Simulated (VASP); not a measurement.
# BeCr2 (P6/mmm) in VASP: a series of runs, part 2 of 2

VASP 6.6.1. The steps go on from the part before.

## Step 5: Single point, r2SCAN

Contents of POSCAR:

```
BeCr2
1.0
    3.9720357091      0.0000000000      0.0000000000
   -1.9860178545      3.4398838288      0.0000000000
    0.0000000000      0.0000000000      2.3373324304
Be Cr
1 2
Direct
    0.0000000000      0.0000000000      0.0000000000
    0.3333333333      0.6666666667      0.5000000000
    0.6666666667      0.3333333333      0.5000000000
```

Contents of INCAR.step1:

```
SYSTEM = BeCr2
PREC = Accurate
ENCUT = 520
ISMEAR = 0
SIGMA = 0.1
LREAL = .FALSE.
LASPH = .TRUE.
NELM = 100
NBANDS = 20
GGA = PE
ALGO = Normal
EDIFF = 1E-4
LWAVE = .TRUE.
LCHARG = .FALSE.
```

Contents of INCAR.step2:

```
SYSTEM = BeCr2
PREC = Accurate
ENCUT = 520
EDIFF = 1E-6
ISMEAR = 0
SIGMA = 0.1
LREAL = .FALSE.
LASPH = .TRUE.
NELM = 100
ALGO = Normal
ISIF = 2
LWAVE = .FALSE.
LCHARG = .TRUE.
METAGGA = R2SCAN
LMIXTAU = .TRUE.
LELF = .TRUE.
LVHAR = .TRUE.
NBANDS = 20
ISTART = 1
```

Contents of KPOINTS:

```
regular mesh
0
G
  12 12 20
  0 0 0
```

Potentials or basis: VASP PAW PBE potentials, release 64 (Be, Cr_pv).

The run is started by

```sh
cat potpaw_PBE.64/Be/POTCAR potpaw_PBE.64/Cr_pv/POTCAR > POTCAR
cp INCAR.step1 INCAR
mpirun -np 1 vasp_std > vasp.out
cp INCAR.step2 INCAR
mpirun -np 1 vasp_std > vasp.out
```

OUTCAR:

```text
SYSTEM = BeCr2
   PREC = Accurate
   ENCUT = 520
   EDIFF = 1E-6
   ISMEAR = 0
   LREAL = .FALSE.
   LASPH = .TRUE.
   NELM = 100
   ISIF = 2
   METAGGA = R2SCAN
   ISTART = 1

 ion  position               nearest neighbor table
   1  0.000  0.000  0.000-   2 2.57   3 2.57   2 2.57   3 2.57   2 2.57   2 2.57   3 2.57   3 2.57
                             3 2.57   3 2.57   2 2.57   2 2.57
   2  0.333  0.667  0.500-   3 2.29   3 2.29   3 2.29   1 2.57   1 2.57   1 2.57   1 2.57   1 2.57
                             1 2.57
   3  0.667  0.333  0.500-   2 2.29   2 2.29   2 2.29   1 2.57   1 2.57   1 2.57   1 2.57   1 2.57
                             1 2.57

  LATTYP: Found a hexagonal cell.
 ALAT       =     3.9720357091
 C/A-ratio  =     0.5884469833

  Lattice vectors:

 A1 = (   3.9720357091,   0.0000000000,   0.0000000000)
 A2 = (  -1.9860178545,   3.4398838288,   0.0000000000)
 A3 = (   0.0000000000,   0.0000000000,   2.3373324304)

Analysis of symmetry for initial positions (statically):
=====================================================================
 Subroutine PRICEL returns:
 Original cell was already a primitive cell.

 Routine SETGRP: Setting up the symmetry group for a
 hexagonal supercell.

 Subroutine GETGRP returns: Found 24 space group operations
 (whereof 24 operations were pure point group operations)
 out of a pool of 24 trial point group operations.

The static configuration has the point symmetry D_6h.

Analysis of symmetry for dynamics (positions and initial velocities):
=====================================================================
 Subroutine PRICEL returns:
 Original cell was already a primitive cell.

 Routine SETGRP: Setting up the symmetry group for a
 hexagonal supercell.

 Subroutine GETGRP returns: Found 24 space group operations
 (whereof 24 operations were pure point group operations)
 out of a pool of 24 trial point group operations.

[... 119 lines left out ...]
   IALGO  =     38    algorithm
   IMIX   =      4    mixing-type and parameters
     AMIX     =   0.40;   BMIX     =  1.00
     AMIX_MAG =   1.60;   BMIX_MAG =  1.00
  volume/ion in A,a.u.               =      10.65        71.84
  Fermi-wavevector in a.u.,A,eV,Ry     =   1.528646  2.888721 31.793514  2.336757
  Thomas-Fermi vector in A             =   2.636376
   LORBIT       =      0    0 simple, 1 ext, 2 COOP (PROOUT), +10 PAW based schemes
   METAGGA = R2SCAN    functional components
   LHFCALC =     F    Hartree Fock is set to
   AEXX    =    0.0000 exact exchange contribution
   IVDW    =     0    specifies the selected vdW correction
   LEPSILON=     F    determine dielectric tensor
   LRPA    =     F    only Hartree local field effects (RPA)
 non-spin polarized calculation
 Gauss-broadening in eV      SIGMA  =   0.10
  energy-cutoff  :      520.00
  volume of cell :       31.94
 maximum number of plane-waves:       891
 NGX is ok and might be reduce to    30
   NGX = 15   NGY = 15   NGZ =  9

 number of electron      26.0000015 magnetization

 Free energy of the ion-electron system (eV)
  ---------------------------------------------------
  ext. energy  EPLUGINS =         0.00000000
  ---------------------------------------------------
  free energy    TOTEN  =       -33.35890386 eV

  energy without entropy =      -33.34202047  energy(sigma->0) =      -33.35046216

 E-fermi :   9.5848     XC(G=0): -13.7784

 val. band max:        9.5826146809   @ k =   0.2500   0.0833   0.5000
 cond. band min:       9.5897233738   @ k =   0.1667   0.1667   0.3000
 fundamental gap:      0.0071086930
 Fermi energy:         9.5848129153

 k-point     1 :       0.0000    0.0000    0.0000
  band No.  band energies     occupation
      1     -35.5208      2.00000
      2     -35.5208      2.00000
      3     -34.7165      2.00000
      4     -34.7037      2.00000
      5     -34.7037      2.00000
      6     -34.5470      2.00000
[... 541 lines left out ...]
     19      12.0838      0.00000
     20      13.1665      0.00000

 [... further k-points ...]

------------------------ aborting loop because EDIFF is reached ----------------------------------------

  FORCE on cell =-STRESS in cart. coord.  units (eV):
  Direction    XX          YY          ZZ          XY          YZ          ZX
  --------------------------------------------------------------------------------------
  -------------------------------------------------------------------------------------
  Total        0.1685362      0.1685362      0.1083680      0.0000000      0.0000000     -0.0000000
  in kB        8.4552487      8.4552487      5.4366866      0.0000000      0.0000000     -0.0000000
  external PRESSURE =       7.4490613 kB  Pullay stress =       0.0000000 kB

 VOLUME and BASIS-vectors are now :
 -----------------------------------------------------------------------------
  energy-cutoff  :      520.00
  volume of cell :       31.94
      direct lattice vectors                 reciprocal lattice vectors
     3.972035709  0.000000000  0.000000000     0.251760073  0.145353746  0.000000000
    -1.986017855  3.439883829  0.000000000     0.000000000  0.290707492  0.000000000
     0.000000000  0.000000000  2.337332430     0.000000000  0.000000000  0.427838157

 POSITION                                       TOTAL-FORCE (eV/Angst)
 -----------------------------------------------------------------------------------
      0.00000      0.00000      0.00000        -0.000000      0.000000      0.000000
     -0.00000      2.29326      1.16867         0.000000     -0.000000      0.000000
      1.98602      1.14663      1.16867        -0.000000      0.000000      0.000000
 -----------------------------------------------------------------------------------
    total drift:                               -0.000000      0.000000      0.000000

  FREE ENERGIE OF THE ION-ELECTRON SYSTEM (eV)
  ---------------------------------------------------
  free  energy   TOTEN  =       -33.3589038556 eV

  energy  without entropy=      -33.3420204662  energy(sigma->0) =      -33.35046216
```

OUTCAR.step1:

```text
SYSTEM = BeCr2
   PREC = Accurate
   ENCUT = 520
   ISMEAR = 0
   LREAL = .FALSE.
   LASPH = .TRUE.
[... 781 lines left out ...]
      0.00000      0.00000      0.00000        -0.000000      0.000000      0.000000
     -0.00000      2.29326      1.16867        -0.000000      0.000000      0.000000
      1.98602      1.14663      1.16867         0.000000     -0.000000      0.000000
 -----------------------------------------------------------------------------------
    total drift:                               -0.000000      0.000000      0.000000

  FREE ENERGIE OF THE ION-ELECTRON SYSTEM (eV)
  ---------------------------------------------------
  free  energy   TOTEN  =       -22.1652291585 eV

  energy  without entropy=      -22.1467342755  energy(sigma->0) =      -22.15598172
```

It took 3.1 min on 1 thread of Intel Xeon 6975P-C (Granite Rapids), shared host; peak memory 0.24 GiB.

What came out:

| Quantity | Value |
| --- | --- |
| Free energy | -33.3589 eV |
| Pressure | 0.7 GPa |
| Band gap on the k mesh | zero (bands 13 and 14 overlap by 1.46 eV) |

Stress tensor (GPa, compression positive):
```
0.85 0.00 0.00
0.00 0.85 0.00
0.00 0.00 0.54
```

Levels at points of the mesh, in eV from the Fermi level:
```
           k point  band 9  band 10  band 11  band 12  band 13  band 14  band 15  band 16  band 17  band 18
(0.00, 0.00, 0.00)   -3.36    -3.36    -2.24    -1.32    -1.32     1.07     1.07     2.40     2.40     3.57
(0.50, 0.00, 0.00)   -3.40    -2.85    -2.73    -2.34    -0.81     0.88     1.20     1.29     2.06     2.09
(0.00, 0.00, 0.50)   -3.32    -2.25    -1.05    -1.05    -0.46    -0.46    -0.21    -0.21     3.23     3.41
(0.50, 0.00, 0.50)   -3.28    -2.63    -1.45    -1.35    -0.75     0.36     1.95     2.75     3.09     3.59
```

Caveat: the PAW data sets were made with another functional, which shifts forces and pressure a little; the run has no spin polarisation.

## Step 6: The runs side by side

```csv
task,cell,k mesh,cutoff (eV),gap on the mesh (eV),pressure (GPa)
single point,"a = 3.975, b = 3.975, c = 2.332 Å, angles 90.0, 90.0, 120.0°, 3 atoms",6 × 6 × 6,520,none,0.8
relaxation of cell and atoms,"relaxed from a = 3.145, b = 3.145, c = 3.396 Å, angles 90.0, 90.0, 120.0°, 3 atoms",6 × 6 × 6,600,none,-0.1
single point,"a = 3.972, b = 3.972, c = 2.337 Å, angles 90.0, 90.0, 120.0°, 3 atoms",12 × 12 × 20,520,none,0.7
```

Alike in all rows: level r2SCAN; potentials or basis VASP PAW PBE potentials, release 64 (Be, Cr_pv); no spin polarisation; smearing gaussian 0.1 eV.

Caveats: some runs use coarse meshes; the PAW data sets were made with another functional, which shifts forces and pressure a little; the run has no spin polarisation; a cell axis changed by over 15 % at a fixed basis, so the end point is rough (at least some runs).

Absolute energies hang on the potentials; compare differences alone.
